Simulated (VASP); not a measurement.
Crystal: AlGeSbH2.

```xyz
5
Lattice="4.1424 0.0000 0.0000 0.0000 4.1857 0.0000 0.0000 0.0000 4.1630" Properties=species:S:1:pos:R:3 pbc="T T T"
Al    2.0712    2.0929    2.1287
Ge    2.0712    0.0000    2.0030
Sb    0.0000    0.0000    0.0186
H     0.0000    2.0929    2.1017
H     2.0712    2.0929    4.1557
```

The cell was generated, and may not be a known phase.

```yaml
Program: VASP 6.6.1
Task: relaxation of cell and atoms
Functional: PBE
Potentials_or_basis: VASP PAW PBE potentials, release 64 (Al, Ge_d, Sb, H)
Cutoff: 500 eV
k_mesh: 3 × 3 × 3
Occupations: gaussian, width 0.15 eV
Spin: no spin polarisation
```

At the start: pressure 13.0 GPa; volume 14.44 Å³/atom.

Task: How do energy, volume and symmetry change on relaxing?

Result: Over 12 steps the energy falls by 450.3 meV/atom and the volume is 16.05 Å³/atom (+11.2 %); space group Pmm2 (No. 25, to 0.1 Å) before and after.

Step by step:
| step | energy change (eV) | largest force (eV/Å) | pressure (GPa) | volume (Å³) |
| --- | --- | --- | --- | --- |
| 1 | 0.0000 | 0.8181 | 13.02 | 72.18 |
| 2 | -1.8156 | 0.2900 | -3.54 | 83.81 |
| 3 | -1.8438 | 0.2629 | -4.11 | 84.76 |
| 4 | -1.8875 | 0.2108 | -5.09 | 86.65 |
| 5 | -1.9285 | 0.3632 | -5.98 | 90.30 |
| 6 | -2.1851 | 0.7597 | 0.15 | 82.11 |
| 7 | -2.1869 | 0.7428 | -0.40 | 82.65 |
| 8 | -2.2354 | 0.2009 | 0.04 | 81.25 |
| 9 | -2.2395 | 0.1773 | 0.32 | 80.72 |
| 10 | -2.2475 | 0.0967 | -0.58 | 81.04 |
| 11 | -2.2475 | 0.0914 | -0.66 | 81.07 |
| 12 | -2.2517 | 0.0743 | -0.29 | 80.24 |

Final structure:
```xyz
5
Lattice="3.8012 0.0000 0.0000 0.0000 5.5386 0.0000 0.0000 0.0000 3.8115" Properties=species:S:1:pos:R:3 pbc="T T T"
Al    1.9006    2.7693    1.9830
Ge    1.9006    0.0000    1.8587
Sb    0.0000    0.0000    3.7628
H     0.0000    2.7693    1.9107
H     1.9006    2.7693    0.0134
```

Caveat: the k points lie up to 0.55 Å⁻¹ apart in the final cell, too coarse for converged energies and pressures of a metal; a cell axis changed by over 15 % at a fixed basis, so the end point is rough; the relaxation stopped at a loose force limit of 0.08 eV/Å, so its end isn't a converged minimum.

Timing: the PBE cell relaxation behind this (5 atoms in its input) took 2.3 min of wall time on one MPI rank of Intel Xeon 8481C. Command: `mpirun -np 1 vasp_std > vasp.out`. The host was shared with other jobs.
